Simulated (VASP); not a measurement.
# Si4Se3 (P-6m2) in VASP: single point with PBE

Aim: the single point of Si4Se3 with PBE.

Everything below comes from runs of VASP 6.6.1. Logs are shortened: lines on timing, memory, paths and dates and some standing lists are left out, and cuts for length are marked.

**1. The cell of the first run**

It takes space group P-6m2 (No. 187, hexagonal). Conventional cell: a = 6.561 Å, b = 6.561 Å, c = 5.047 Å, α = 90.00°, β = 90.00°, γ = 120.00°. Si (site symmetry mm2) has 2 Si at 2.38 Å and 3 Se at 2.41 to 2.87 Å within 3.1 Å. Within 3.3 Å of Si (site symmetry -6m2) lie 2 Se at 2.52 Å. Within 3.2 Å of Se (site symmetry -6m2) lie 3 Si at 2.41 Å. Se (site symmetry -6m2) has 8 Si at 2.52 to 3.32 Å within 3.4 Å. Se (site symmetry -6m2) has 9 Si at 2.87 to 3.79 Å within 3.8 Å.

The cell was generated, and may not be a known phase.

**2. Single point, PBE**

Contents of INCAR:

```
PREC = Accurate
ENCUT = 500
EDIFF = 1E-6
ISMEAR = 0
SIGMA = 0.2
LREAL = False
LASPH = True
NELM = 120
ALGO = Normal
ISIF = 2
LWAVE = False
LCHARG = False
GGA = PE
NBANDS = 26
GGA_COMPAT = False
```

Contents of KPOINTS:

```
Automatic mesh
0
Gamma
  4 4 3
```

Contents of POSCAR:

```
Si4Se3
1.0
    6.5606231040      0.0000000038      0.0000000000
   -3.2803115553      5.6816662708      0.0000000000
    0.0000000000      0.0000000000      5.0465450918
Si Se
4 3
Direct
    0.1208368054      0.8791631946      0.0000000000
    0.1208368054      0.2416736108      0.0000000000
    0.7583263892      0.8791631946      0.0000000000
    0.6666666667      0.3333333333      0.5000000000
    0.3333333333      0.6666666667      0.0000000000
    0.6666666667      0.3333333333      0.0000000000
    0.0000000000      0.0000000000      0.5000000000
```

Potentials or basis: VASP PAW PBE potentials, release 64 (Si, Se).

Command:

```
> cat potpaw_PBE.64/Si/POTCAR potpaw_PBE.64/Se/POTCAR > POTCAR
> mpirun -np 1 vasp_std > vasp.out
```

OUTCAR:

```text
PREC = Accurate
   ENCUT = 500
   EDIFF = 1E-6
   ISMEAR = 0
   LREAL = False
   LASPH = True
   NELM = 120
   ISIF = 2
   GGA = PE

 ion  position               nearest neighbor table
   1  0.121  0.879  0.000-   2 2.38   3 2.38   5 2.41   7 2.87   7 2.87
   2  0.121  0.242  0.000-   3 2.38   1 2.38   5 2.41   7 2.87   7 2.87
   3  0.758  0.879  0.000-   2 2.38   1 2.38   5 2.41   7 2.87   7 2.87
   4  0.667  0.333  0.500-   6 2.52   6 2.52
   5  0.333  0.667  0.000-   1 2.41   2 2.41   3 2.41
   6  0.667  0.333  0.000-   4 2.52   4 2.52
   7  0.000  0.000  0.500-   2 2.87   2 2.87   3 2.87   3 2.87   1 2.87   1 2.87

  LATTYP: Found a hexagonal cell.
 ALAT       =     6.5606231040
 C/A-ratio  =     0.7692173459

  Lattice vectors:

 A1 = (   6.5606231040,   0.0000000038,   0.0000000000)
 A2 = (  -3.2803115553,   5.6816662708,   0.0000000000)
 A3 = (   0.0000000000,   0.0000000000,   5.0465450918)

Analysis of symmetry for initial positions (statically):
=====================================================================
 Subroutine PRICEL returns:
 Original cell was already a primitive cell.

 Routine SETGRP: Setting up the symmetry group for a
 hexagonal supercell.

 Subroutine GETGRP returns: Found 12 space group operations
 (whereof 12 operations were pure point group operations)
 out of a pool of 24 trial point group operations.

The static configuration has the point symmetry D_3h.

Analysis of symmetry for dynamics (positions and initial velocities):
=====================================================================
 Subroutine PRICEL returns:
 Original cell was already a primitive cell.

 Routine SETGRP: Setting up the symmetry group for a
 hexagonal supercell.

 Subroutine GETGRP returns: Found 12 space group operations
 (whereof 12 operations were pure point group operations)
 out of a pool of 24 trial point group operations.

The dynamic configuration has the point symmetry D_3h.

 Subroutine INISYM returns: Found 12 space group operations
 (whereof 12 operations are pure point group operations),
 and found     1 'primitive' translations

----------------------------------------------------------------------------------------

                                     Primitive cell

  volume of cell :     188.1113

  direct lattice vectors                    reciprocal lattice vectors
     6.560623104  0.000000004  0.000000000     0.152424546  0.088002353  0.000000000
    -3.280311555  5.681666271  0.000000000    -0.000000000  0.176004706  0.000000000
     0.000000000  0.000000000  5.046545092     0.000000000  0.000000000  0.198155368

  length of vectors
     6.560623104  6.560623104  5.046545092     0.176004706  0.176004706  0.198155368

  position of ions in fractional coordinates (direct lattice)
     0.120836805  0.879163195  0.000000000
     0.120836805  0.241673611  0.000000000
     0.758326389  0.879163195  0.000000000
     0.666666667  0.333333333  0.500000000
     0.333333333  0.666666667  0.000000000
     0.666666667  0.333333333  0.000000000
     0.000000000  0.000000000  0.500000000

  ion indices of the primitive-cell ions
   primitive index   ion index
                 1           1
                 2           2
                 3           3
                 4           4
                 5           5
                 6           6
                 7           7

----------------------------------------------------------------------------------------

 KPOINTS: Automatic mesh

Automatic generation of k-mesh.
 Grid dimensions read from file:
 generate k-points for:    4    4    3

 Generating k-lattice:

  Cartesian coordinates                     Fractional coordinates (reciprocal lattice)
     0.038106137  0.022000588  0.000000000     0.250000000  0.000000000  0.000000000
    -0.000000000  0.044001176  0.000000000     0.000000000  0.250000000  0.000000000
     0.000000000  0.000000000  0.066051789     0.000000000  0.000000000  0.333333333

  Length of vectors
     0.044001176  0.044001176  0.066051789

  Shift w.r.t. Gamma in fractional coordinates (k-lattice)
     0.000000000  0.000000000  0.000000000

 Subroutine IBZKPT returns following result:
 ===========================================

 Found      8 irreducible k-points:

 Following reciprocal coordinates:
            Coordinates               Weight
  0.000000  0.000000  0.000000      1.000000
  0.250000 -0.000000  0.000000      6.000000
  0.500000 -0.000000  0.000000      3.000000
  0.250000  0.250000  0.000000      6.000000
  0.000000  0.000000  0.333333      2.000000
  0.250000 -0.000000  0.333333     12.000000
  0.500000 -0.000000  0.333333      6.000000
  0.250000  0.250000  0.333333     12.000000
   k-points           NKPTS =      8   k-points in BZ     NKDIM =      8   number of bands    NBANDS=     26
   number of dos      NEDOS =    301   number of ions     NIONS =      7
   total plane-waves  NPLWV =  92160
   dimension x,y,z NGX =    48 NGY =   48 NGZ =   40
   dimension x,y,z NGXF=    96 NGYF=   96 NGZF=   80
   ions per type =               4   3
   NGX,Y,Z   is equivalent  to a cutoff of  12.16, 12.16, 13.18 a.u.
   NGXF,Y,Z  is equivalent  to a cutoff of  24.33, 24.33, 26.35 a.u.
 SYSTEM =  unknown system
   PREC   = accura    normal or accurate (medium, high low for compatibility)
   ISTART =      0    job   : 0-new  1-cont  2-samecut
   ICHARG =      2    charge: 1-file 2-atom 10-const
   ISPIN  =      1    spin polarized calculation?
   LNONCOLLINEAR =      F non collinear calculations
   LSORBIT =      F    spin-orbit coupling
   LASPH  =      T    aspherical Exc in radial PAW
   ENCUT  =  500.0 eV  36.75 Ry    6.06 a.u.  11.96 11.96  9.20*2*pi/ulx,y,z
   NELM   =    120;   NELMIN=  2; NELMDL= -5     # of ELM steps
   EDIFF  = 0.1E-05   stopping-criterion for ELM
   LREAL  =      F    real-space projection
   EDIFFG = 0.1E-04   stopping-criterion for IOM
   NSW    =      0    number of steps for IOM
   IBRION =     -1    ionic relax: 0-MD 1-quasi-New 2-CG
   NFREE  =      0    steps in history (QN), initial steepest desc. (CG)
   ISIF   =      2    stress and relaxation
   ISYM   =      2    0-nonsym 1-usesym 2-fastsym
   POTIM  = 0.5000    time-step for ionic-motion
   TEBEG  =    0.0;   TEEND  =   0.0 temperature during run
   PSTRESS=    0.0 pullay stress
   NELECT =      34.0000    total number of electrons
   NUPDOWN=      -1.0000    fix difference up-down
   EMIN   =  10.00;   EMAX   =-10.00  energy-range for DOS
   EFERMI =   0.00;   METHOD = LEGACY
   ISMEAR =     0;   SIGMA  =   0.20  broadening in eV -4-tet -1-fermi 0-gaus
   EFERMI_NEDOS =   21; number of points for ismear=-14 and -15
   IALGO  =     38    algorithm
   IMIX   =      4    mixing-type and parameters
     AMIX     =   0.40;   BMIX     =  1.00
     AMIX_MAG =   1.60;   BMIX_MAG =  1.00
  volume/ion in A,a.u.               =      26.87       181.35
  Fermi-wavevector in a.u.,A,eV,Ry     =   0.925613  1.749155 11.656922  0.856760
  Thomas-Fermi vector in A             =   2.051486
   LORBIT       =      0    0 simple, 1 ext, 2 COOP (PROOUT), +10 PAW based schemes
   GGA     = PE    functional components
   LHFCALC =     F    Hartree Fock is set to
   AEXX    =    0.0000 exact exchange contribution
   IVDW    =     0    specifies the selected vdW correction
   LEPSILON=     F    determine dielectric tensor
   LRPA    =     F    only Hartree local field effects (RPA)
 non-spin polarized calculation
 Gauss-broadening in eV      SIGMA  =   0.20
  energy-cutoff  :      500.00
  volume of cell :      188.11
 maximum number of plane-waves:      4788
 NGX is ok and might be reduce to    48

 number of electron      33.9999995 magnetization

 Free energy of the ion-electron system (eV)
  ---------------------------------------------------
  ext. energy  EPLUGINS =         0.00000000
  ---------------------------------------------------
  free energy    TOTEN  =       -27.62535299 eV

  energy without entropy =      -27.52267841  energy(sigma->0) =      -27.57401570

 E-fermi :   3.6870     XC(G=0):  -8.5246

 val. band max:        3.6186108013   @ k =   0.2500   0.2500   0.3333
 cond. band min:       3.7070800697   @ k =   0.0000   0.0000   0.3333
 fundamental gap:      0.0884692684
 Fermi energy:         3.6870015305

 k-point     1 :       0.0000    0.0000    0.0000
  band No.  band energies     occupation
      1     -11.1133      2.00000
      2      -9.9489      2.00000
      3      -9.5233      2.00000
      4      -5.3985      2.00000
      5      -4.1712      2.00000
      6      -4.1712      2.00000
[... 18 lines left out ...]
     25       7.7337      0.00000
     26       7.8827      0.00000

 k-point     2 :       0.2500   -0.0000    0.0000
  band No.  band energies     occupation
      1     -11.0093      2.00000
      2     -10.0383      2.00000
      3      -9.5908      2.00000
      4      -5.7060      2.00000
      5      -4.3039      2.00000
      6      -3.6188      2.00000
[... 18 lines left out ...]
     25       7.5121      0.00000
     26       8.0338      0.00000

 k-point     3 :       0.5000   -0.0000    0.0000
  band No.  band energies     occupation
      1     -10.8739      2.00000
      2     -10.1537      2.00000
      3      -9.6671      2.00000
      4      -5.9041      2.00000
      5      -4.4151      2.00000
      6      -2.8622      2.00000
[... 18 lines left out ...]
     25       6.7592      0.00000
     26       8.0733      0.00000

 k-point     4 :       0.2500    0.2500    0.0000
  band No.  band energies     occupation
      1     -10.8792      2.00000
      2     -10.1288      2.00000
      3      -9.6895      2.00000
      4      -5.9297      2.00000
      5      -4.2489      2.00000
      6      -3.0469      2.00000
[... 18 lines left out ...]
     25       7.5130      0.00000
     26       8.2969      0.00000

 k-point     5 :       0.0000    0.0000    0.3333
  band No.  band energies     occupation
      1     -11.0064      2.00000
      2      -9.7197      2.00000
      3      -9.4158      2.00000
      4      -6.7408      2.00000
      5      -4.0612      2.00000
      6      -4.0512      2.00000
[... 18 lines left out ...]
     25       7.2957      0.00000
     26       7.5056      0.00000

 k-point     6 :       0.2500   -0.0000    0.3333
  band No.  band energies     occupation
      1     -10.9318      2.00000
      2      -9.7506      2.00000
      3      -9.4659      2.00000
      4      -6.9815      2.00000
      5      -4.1767      2.00000
      6      -4.0897      2.00000
[... 18 lines left out ...]
     25       6.8930      0.00000
     26       7.5129      0.00000

 k-point     7 :       0.5000   -0.0000    0.3333
  band No.  band energies     occupation
      1     -10.8469      2.00000
      2      -9.7832      2.00000
      3      -9.5259      2.00000
      4      -7.1870      2.00000
      5      -4.2831      2.00000
      6      -4.1170      2.00000
[... 18 lines left out ...]
     25       6.8390      0.00000
     26       7.5397      0.00000

 k-point     8 :       0.2500    0.2500    0.3333
  band No.  band energies     occupation
      1     -10.8489      2.00000
      2      -9.7661      2.00000
      3      -9.5393      2.00000
      4      -7.2055      2.00000
      5      -4.1417      2.00000
      6      -4.0999      2.00000
[... 18 lines left out ...]
     25       7.4930      0.00000
     26       7.6985      0.00000

------------------------ aborting loop because EDIFF is reached ----------------------------------------

  FORCE on cell =-STRESS in cart. coord.  units (eV):
  Direction    XX          YY          ZZ          XY          YZ          ZX
  --------------------------------------------------------------------------------------
  -------------------------------------------------------------------------------------
  Total        0.6416456      0.6416456      0.1545033     -0.0000000     -0.0000000      0.0000000
  in kB        5.4650082      5.4650082      1.3159318     -0.0000000     -0.0000000      0.0000000
  external PRESSURE =       4.0819828 kB  Pullay stress =       0.0000000 kB

 VOLUME and BASIS-vectors are now :
 -----------------------------------------------------------------------------
  energy-cutoff  :      500.00
  volume of cell :      188.11
      direct lattice vectors                 reciprocal lattice vectors
     6.560623104  0.000000004  0.000000000     0.152424546  0.088002353  0.000000000
    -3.280311555  5.681666271  0.000000000    -0.000000000  0.176004706  0.000000000
     0.000000000  0.000000000  5.046545092     0.000000000  0.000000000  0.198155368

 POSITION                                       TOTAL-FORCE (eV/Angst)
 -----------------------------------------------------------------------------------
     -2.09116      4.99511      0.00000        -0.026041      0.015035     -0.000000
     -0.00000      1.37311      0.00000         0.000000     -0.030070      0.000000
      2.09116      4.99511      0.00000         0.026041      0.015035     -0.000000
      3.28031      1.89389      2.52327         0.000000      0.000000     -0.000000
     -0.00000      3.78778      0.00000        -0.000000      0.000000     -0.000000
      3.28031      1.89389      0.00000         0.000000      0.000000     -0.000000
      0.00000      0.00000      2.52327        -0.000000      0.000000     -0.000000
 -----------------------------------------------------------------------------------
    total drift:                                0.000000     -0.000000      0.000000

  FREE ENERGIE OF THE ION-ELECTRON SYSTEM (eV)
  ---------------------------------------------------
  free  energy   TOTEN  =       -27.6253529853 eV

  energy  without entropy=      -27.5226784116  energy(sigma->0) =      -27.57401570
```

It took 77 s on 1 thread of Intel Xeon 8259CL, shared host; peak memory 0.29 GiB.

What came out:

* Free energy: -27.6254 eV
* Pressure: 0.4 GPa
* Largest force: 0.030 eV/Å
* Band gap on the k mesh: zero (bands 17 and 18 overlap by 0.34 eV)

Forces in eV/Å, atoms in the order of the input:
```
Si  -0.026  0.015  0.000
Si   0.000 -0.030  0.000
Si   0.026  0.015  0.000
Si   0.000  0.000  0.000
Se   0.000  0.000  0.000
Se   0.000  0.000  0.000
Se   0.000  0.000  0.000
```

Caveat: the k points lie up to 0.42 Å⁻¹ apart.

The gap in the log of VASP goes by the Fermi energy; the results here count the filled bands.